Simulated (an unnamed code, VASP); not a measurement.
Ga2Se in VASP and in the unnamed code

INCAR

```
PREC = Accurate ; ENCUT = 600
EDIFF = 1E-6 ; ISMEAR = 0
SIGMA = 0.1 ; LREAL = F
LASPH = T ; NELM = 60
ALGO = Normal ; ISIF = 3
LWAVE = F ; LCHARG = F
GGA = PE ; IBRION = 2
NSW = 100 ; EDIFFG = -0.01
```

The input KPOINTS:

```
regular mesh
0
Gamma
  12 12 4
```

The input POSCAR:

```
Ga2Se
1.0
    3.7359501680      0.0000000000      0.0000000000
   -1.8679750840      3.2354277527      0.0000000000
    0.0000000000      0.0000000000     10.9240063788
Ga Se
4 2
Direct
    0.3333333333      0.6666666667      0.5908705141
    0.6666666667      0.3333333333      0.0908705141
    0.3333333333      0.6666666667      0.9091294859
    0.6666666667      0.3333333333      0.4091294859
    0.3333333333      0.6666666667      0.2500000000
    0.6666666667      0.3333333333      0.7500000000
```

Input for the unnamed code:

```yaml
crystal:
  lattice:
    - [3.735950168, 0.0, 0.0]
    - [-1.867975084, 3.2354277527, 0.0]
    - [0.0, 0.0, 10.9240063788]
  atoms:
    - { symbol: Ga, position: [0.3333333333, 0.6666666667, 0.5908705141] }
    - { symbol: Ga, position: [0.6666666667, 0.3333333333, 0.0908705141] }
    - { symbol: Ga, position: [0.3333333333, 0.6666666667, 0.9091294859] }
    - { symbol: Ga, position: [0.6666666667, 0.3333333333, 0.4091294859] }
    - { symbol: Se, position: [0.3333333333, 0.6666666667, 0.25] }
    - { symbol: Se, position: [0.6666666667, 0.3333333333, 0.75] }
basis:
  ecutwfc: 420
kpoints:
  mp_grid: { grid: [12, 12, 4] }
hamiltonian:
  xc: pbe
scf:
  occupations: { method: gaussian, width: 0.1 }
output:
  forces: true
  stress: true
  eigenvalues: true
  write_density: true
  write_potential: true
  elf: true
  volumetric_format: npy
relax:
  adjacent_minimum: "off"
  f_tol: 0.01
  max_steps: 80
  cell: { stress_tol: 0.05 }
```

Alike in both runs: task relaxation of cell and atoms; functional PBE; k mesh 12 × 12 × 4; occupations gaussian, width 0.1 eV; no spin polarisation.

|  | VASP | unnamed code |
| --- | --- | --- |
| version | VASP 6.6.1 | unnamed code |
| potentials or method | VASP PAW PBE potentials, release 64 (Ga_d, Se) | scalar-relativistic, plane waves, PAW |
| plane-wave cutoff (eV) | 600 | 420 |
| valence electrons in the cell | 64 | 84 |

```tsv
	VASP	unnamed code	unnamed code less VASP
gap on the k mesh at the Fermi level, each at its own relaxed structure (eV)	none	none	-
relaxed volume (Å³/atom)	22.15	22.08	-0.074
relaxed length of the cell vector where the two differ most in proportion (Å)	10.923	10.911	-0.0123
```

A gap of «none» marks a metal or a gap that the smearing closes. VASP's potentials hold 64 valence electrons a cell and the unnamed code's 84, so a difference there can come from the potentials and not from the codes.

Cost of the runs:

|  | VASP | unnamed code |
| --- | --- | --- |
| wall time | not given | 132 s |
| run on | 1 core | 1 thread |
| processor | Intel Xeon 8259CL | Arm Neoverse V1 |
| launch command | `mpirun -np 1 vasp_std > vasp.out` | `dft run input.yaml --threads 1 --pin off --max-ram 2560MiB --backend cpu --events-out ev --progress --plain --runs-dir out` |

Each run was timed once on a shared host, so it is rough. The unnamed code's time covers its whole relaxation, of 5 steps. The unnamed code was a development build. These times show the scale of the cost.
